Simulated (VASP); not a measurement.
# GaN in VASP: single point with PBE+D3(BJ)

Aim: the single point of GaN with PBE+D3(BJ).

Everything below comes from runs of VASP 6.6.1. Logs are shortened: lines on timing, memory, paths and dates and some standing lists are left out, and cuts for length are marked.

## (1) The cell of the first run

The cell holds a sheet with vacuum, 2 atoms: a = 3.207 Å, b = 3.207 Å, c = 23.800 Å, α = 90.00°, β = 90.00°, γ = 120.00°.

## (2) Single point, PBE+D3(BJ)

INCAR

```
SYSTEM = GaN
ALGO = Normal ; DIPOL = 0.5 0.5 0.294
EDIFF = 1E-6 ; ENCUT = 520
GGA = PE ; GGA_COMPAT = .False.
IDIPOL = 3 ; ISIF = 2
ISMEAR = 0 ; IVDW = 12
LASPH = .True. ; LCHARG = .True.
LDIPOL = .True. ; LELF = .True.
LREAL = .False. ; LVACPOTAV = .True.
LVHAR = .True. ; LWAVE = .False.
NBANDS = 16 ; NELM = 120
NELMDL = -8 ; PREC = Accurate
SIGMA = 0.03
```

KPOINTS

```
k-points
0
Gamma
  12 12 1
  0 0 0
```

POSCAR

```
GaN
1.0
    3.2065012477      0.0000000000      0.0000000000
   -1.6032506239      2.7769115378      0.0000000000
    0.0000000000      0.0000000000     23.8000000000
Ga N
1 1
Direct
    0.3333333333      0.6666666667      0.2941176471
    0.6666666667      0.3333333333      0.2941176471
```

Potentials or basis: VASP PAW PBE potentials, release 64 (Ga_d, N).

Launch:

```
cat potpaw_PBE.64/Ga_d/POTCAR potpaw_PBE.64/N/POTCAR > POTCAR
mpirun -np 1 vasp_std > vasp.out
```

OUTCAR:

```text
SYSTEM = GaN
   EDIFF = 1E-6
   ENCUT = 520
   GGA = PE
   ISIF = 2
   ISMEAR = 0
   IVDW = 12
   LASPH = .True.
   LREAL = .False.
   NELM = 120
   NELMDL = -8
   PREC = Accurate
 IVDW          = 12

 ion  position               nearest neighbor table
   1  0.333  0.667  0.294-   2 1.85   2 1.85   2 1.85
   2  0.667  0.333  0.294-   1 1.85   1 1.85   1 1.85

  LATTYP: Found a hexagonal cell.
 ALAT       =     3.2065012477
 C/A-ratio  =     7.4224203147

  Lattice vectors:

 A1 = (   3.2065012477,   0.0000000000,   0.0000000000)
 A2 = (  -1.6032506239,   2.7769115378,   0.0000000000)
 A3 = (   0.0000000000,   0.0000000000,  23.8000000000)

Analysis of symmetry for initial positions (statically):
=====================================================================
 Subroutine PRICEL returns:
 Original cell was already a primitive cell.

 Routine SETGRP: Setting up the symmetry group for a
 hexagonal supercell.

 Subroutine GETGRP returns: Found 12 space group operations
 (whereof  6 operations were pure point group operations)
 out of a pool of 24 trial point group operations.

The static configuration has the point symmetry C_3v.
 The point group associated with its full space group is D_3h.

Analysis of symmetry for dynamics (positions and initial velocities):
=====================================================================
 Subroutine PRICEL returns:
 Original cell was already a primitive cell.

 Routine SETGRP: Setting up the symmetry group for a
 hexagonal supercell.

 Subroutine GETGRP returns: Found 12 space group operations
 (whereof  6 operations were pure point group operations)
 out of a pool of 24 trial point group operations.

The dynamic configuration has the point symmetry C_3v.
 The point group associated with its full space group is D_3h.

 Subroutine INISYM returns: Found 12 space group operations
 (whereof  6 operations are pure point group operations),
 and found     1 'primitive' translations

----------------------------------------------------------------------------------------

                                     Primitive cell

  volume of cell :     211.9193

  direct lattice vectors                    reciprocal lattice vectors
     3.206501248  0.000000000  0.000000000     0.311866400  0.180056150  0.000000000
    -1.603250624  2.776911538  0.000000000     0.000000000  0.360112300  0.000000000
     0.000000000  0.000000000 23.800000000     0.000000000  0.000000000  0.042016807

  length of vectors
     3.206501248  3.206501248 23.800000000     0.360112300  0.360112300  0.042016807

  position of ions in fractional coordinates (direct lattice)
     0.333333333  0.666666667  0.294117647
     0.666666667  0.333333333  0.294117647

  ion indices of the primitive-cell ions
   primitive index   ion index
                 1           1
                 2           2

----------------------------------------------------------------------------------------

 KPOINTS: k-points

Automatic generation of k-mesh.
 Grid dimensions read from file:
 generate k-points for:   12   12    1

 Generating k-lattice:

  Cartesian coordinates                     Fractional coordinates (reciprocal lattice)
     0.025988867  0.015004679  0.000000000     0.083333333  0.000000000  0.000000000
     0.000000000  0.030009358  0.000000000     0.000000000  0.083333333  0.000000000
     0.000000000  0.000000000  0.042016807     0.000000000  0.000000000  1.000000000

  Length of vectors
     0.030009358  0.030009358  0.042016807

  Shift w.r.t. Gamma in fractional coordinates (k-lattice)
     0.000000000  0.000000000  0.000000000

 Subroutine IBZKPT returns following result:
 ===========================================

 Found     19 irreducible k-points:

 Following reciprocal coordinates:
            Coordinates               Weight
  0.000000  0.000000  0.000000      1.000000
  0.083333  0.000000  0.000000      6.000000
  0.166667  0.000000  0.000000      6.000000
  0.250000  0.000000  0.000000      6.000000
  0.333333  0.000000  0.000000      6.000000
  0.416667  0.000000  0.000000      6.000000
[... 11 lines left out ...]
  0.333333  0.250000  0.000000     12.000000
  0.333333  0.333333  0.000000      2.000000
   k-points           NKPTS =     19   k-points in BZ     NKDIM =     19   number of bands    NBANDS=     16
   number of dos      NEDOS =    301   number of ions     NIONS =      2
   total plane-waves  NPLWV = 103680
   dimension x,y,z NGX =    24 NGY =   24 NGZ =  180
   dimension x,y,z NGXF=    48 NGYF=   48 NGZF=  360
   ions per type =               1   1
   NGX,Y,Z   is equivalent  to a cutoff of  12.44, 12.44, 12.57 a.u.
   NGXF,Y,Z  is equivalent  to a cutoff of  24.89, 24.89, 25.15 a.u.
 SYSTEM =  GaN
   PREC   = accura    normal or accurate (medium, high low for compatibility)
   ISTART =      0    job   : 0-new  1-cont  2-samecut
   ICHARG =      2    charge: 1-file 2-atom 10-const
   ISPIN  =      1    spin polarized calculation?
   LNONCOLLINEAR =      F non collinear calculations
   LSORBIT =      F    spin-orbit coupling
   LASPH  =      T    aspherical Exc in radial PAW
   ENCUT  =  520.0 eV  38.22 Ry    6.18 a.u.   5.96  5.96 44.25*2*pi/ulx,y,z
   NELM   =    120;   NELMIN=  2; NELMDL= -8     # of ELM steps
   EDIFF  = 0.1E-05   stopping-criterion for ELM
   LREAL  =      F    real-space projection
   EDIFFG = 0.1E-04   stopping-criterion for IOM
   NSW    =      0    number of steps for IOM
   IBRION =     -1    ionic relax: 0-MD 1-quasi-New 2-CG
   NFREE  =      0    steps in history (QN), initial steepest desc. (CG)
   ISIF   =      2    stress and relaxation
   ISYM   =      2    0-nonsym 1-usesym 2-fastsym
   POTIM  = 0.5000    time-step for ionic-motion
   TEBEG  =    0.0;   TEEND  =   0.0 temperature during run
   PSTRESS=    0.0 pullay stress
   NELECT =      18.0000    total number of electrons
   NUPDOWN=      -1.0000    fix difference up-down
   EMIN   =  10.00;   EMAX   =-10.00  energy-range for DOS
   EFERMI =   0.00;   METHOD = LEGACY
   ISMEAR =     0;   SIGMA  =   0.03  broadening in eV -4-tet -1-fermi 0-gaus
   EFERMI_NEDOS =   21; number of points for ismear=-14 and -15
   IALGO  =     38    algorithm
   IMIX   =      4    mixing-type and parameters
     AMIX     =   0.40;   BMIX     =  1.00
     AMIX_MAG =   1.60;   BMIX_MAG =  1.00
  volume/ion in A,a.u.               =     105.96       715.05
  Fermi-wavevector in a.u.,A,eV,Ry     =   0.719629  1.359902  7.046000  0.517866
  Thomas-Fermi vector in A             =   1.808874
   LORBIT       =      0    0 simple, 1 ext, 2 COOP (PROOUT), +10 PAW based schemes
   GGA     = PE    functional components
   LHFCALC =     F    Hartree Fock is set to
   AEXX    =    0.0000 exact exchange contribution
   IVDW    =    12    specifies the selected vdW correction
   LEPSILON=     F    determine dielectric tensor
   LRPA    =     F    only Hartree local field effects (RPA)
 non-spin polarized calculation
 Gauss-broadening in eV      SIGMA  =   0.03
  energy-cutoff  :      520.00
  volume of cell :      211.92
 maximum number of plane-waves:      5760
 NGX is ok and might be reduce to    24

 dipolmoment           0.000000      0.000000     -0.000013 electrons x Angstroem

 number of electron      17.9999984 magnetization

 dipolmoment           0.000000      0.000000      0.000005 electrons x Angstroem

 Free energy of the ion-electron system (eV)
  ---------------------------------------------------
  ext. energy  EPLUGINS =         0.00000000
  ---------------------------------------------------
  free energy    TOTEN  =       -11.45448506 eV

  energy without entropy =      -11.45448506  energy(sigma->0) =      -11.45448506

 E-fermi :  -3.9934     XC(G=0):  -1.8592

 val. band max:       -4.1911241440   @ k =   0.3333   0.3333   0.0000
 cond. band min:      -2.0044151057   @ k =   0.0000   0.0000   0.0000
 fundamental gap:      2.1867090384
 Fermi energy:        -3.9933519589

 k-point     1 :       0.0000    0.0000    0.0000
  band No.  band energies     occupation
      1     -19.4746      2.00000
      2     -17.5489      2.00000
      3     -17.5489      2.00000
      4     -17.3056      2.00000
      5     -17.3056      2.00000
      6     -16.6368      2.00000
[... 8 lines left out ...]
     15       2.4577      0.00000
     16       2.7969      0.00000

 k-point     2 :       0.0833    0.0000    0.0000
  band No.  band energies     occupation
      1     -19.4215      2.00000
      2     -17.5528      2.00000
      3     -17.5292      2.00000
      4     -17.3142      2.00000
      5     -17.3069      2.00000
      6     -16.5993      2.00000
[... 8 lines left out ...]
     15       2.6095      0.00000
     16       2.8777      0.00000

 k-point     3 :       0.1667    0.0000    0.0000
  band No.  band energies     occupation
      1     -19.2806      2.00000
      2     -17.5567      2.00000
      3     -17.4746      2.00000
      4     -17.3373      2.00000
      5     -17.3103      2.00000
      6     -16.4814      2.00000
[... 8 lines left out ...]
     15       3.0425      0.00000
     16       3.1031      0.00000

 k-point     4 :       0.2500    0.0000    0.0000
  band No.  band energies     occupation
      1     -19.1032      2.00000
      2     -17.5458      2.00000
      3     -17.3980      2.00000
      4     -17.3682      2.00000
      5     -17.3149      2.00000
      6     -16.2678      2.00000
[... 8 lines left out ...]
     15       3.4829      0.00000
     16       3.6409      0.00000
[... 229 lines left out ...]
 k-point    17 :       0.2500    0.2500    0.0000
  band No.  band energies     occupation
      1     -18.8068      2.00000
      2     -17.5325      2.00000
      3     -17.4088      2.00000
      4     -17.3430      2.00000
      5     -17.2579      2.00000
      6     -15.4446      2.00000
[... 8 lines left out ...]
     15       5.2948      0.00000
     16       5.3296      0.00000

 k-point    18 :       0.3333    0.2500    0.0000
  band No.  band energies     occupation
      1     -18.7616      2.00000
      2     -17.5244      2.00000
      3     -17.4126      2.00000
      4     -17.3514      2.00000
      5     -17.2453      2.00000
      6     -15.1954      2.00000
[... 8 lines left out ...]
     15       6.1864      0.00000
     16       6.2959      0.00000

 k-point    19 :       0.3333    0.3333    0.0000
  band No.  band energies     occupation
      1     -18.7421      2.00000
      2     -17.5274      2.00000
      3     -17.4101      2.00000
      4     -17.3584      2.00000
      5     -17.2446      2.00000
      6     -15.0929      2.00000
[... 8 lines left out ...]
     15       6.9507      0.00000
     16       7.3347      0.00000

------------------------ aborting loop because EDIFF is reached ----------------------------------------

 Edisp (eV)   -0.17710

 E8    (eV) :    -0.0752

  FORCE on cell =-STRESS in cart. coord.  units (eV):
  Direction    XX          YY          ZZ          XY          YZ          ZX
  --------------------------------------------------------------------------------------
  -------------------------------------------------------------------------------------
  Total      -0.05112    -0.05112    -0.01324     0.00000     0.00000    -0.00000
  in kB      -0.38645    -0.38645    -0.10010     0.00000     0.00000    -0.00000
  external pressure =       -0.29 kB  Pullay stress =        0.00 kB

 VOLUME and BASIS-vectors are now :
 -----------------------------------------------------------------------------
  energy-cutoff  :      520.00
  volume of cell :      211.92
      direct lattice vectors                 reciprocal lattice vectors
     3.206501248  0.000000000  0.000000000     0.311866400  0.180056150  0.000000000
    -1.603250624  2.776911538  0.000000000     0.000000000  0.360112300  0.000000000
     0.000000000  0.000000000 23.800000000     0.000000000  0.000000000  0.042016807

 POSITION                                       TOTAL-FORCE (eV/Angst)
 -----------------------------------------------------------------------------------
     -0.00000      1.85127      7.00000        -0.000000      0.000000      0.000000
      1.60325      0.92564      7.00000         0.000000     -0.000000      0.000000
 -----------------------------------------------------------------------------------
    total drift:                                0.000006     -0.000004      0.000279

  FREE ENERGIE OF THE ION-ELECTRON SYSTEM (eV)
  ---------------------------------------------------
  free  energy   TOTEN  =       -11.6315809429 eV

  energy  without entropy=      -11.6315809429  energy(sigma->0) =      -11.63158094

 vacuum level on the upper side and lower side of the slab         1.105         1.105
```

Wall time 2.4 min (1 thread of AMD EPYC 7R13 (Zen 3), shared host); peak memory 0.28 GiB.

Results:

| Quantity | Value |
| --- | --- |
| Free energy | -11.6316 eV |
| Band gap on the k mesh | 2.19 eV (least direct gap 2.48 eV) |
| Dispersion energy per atom | -0.089 eV |

Levels at points of the mesh, in eV from the valence-band top:
| k point | band 7 | band 8 | band 9 | band 10 | band 11 | band 12 |
| --- | --- | --- | --- | --- | --- | --- |
| (0.00, 0.00, 0.00) | -2.59 | -0.30 | -0.30 | 2.19 | 4.78 | 5.12 |
| (0.50, 0.00, 0.00) | -6.09 | -2.09 | -0.34 | 4.76 | 5.26 | 8.27 |
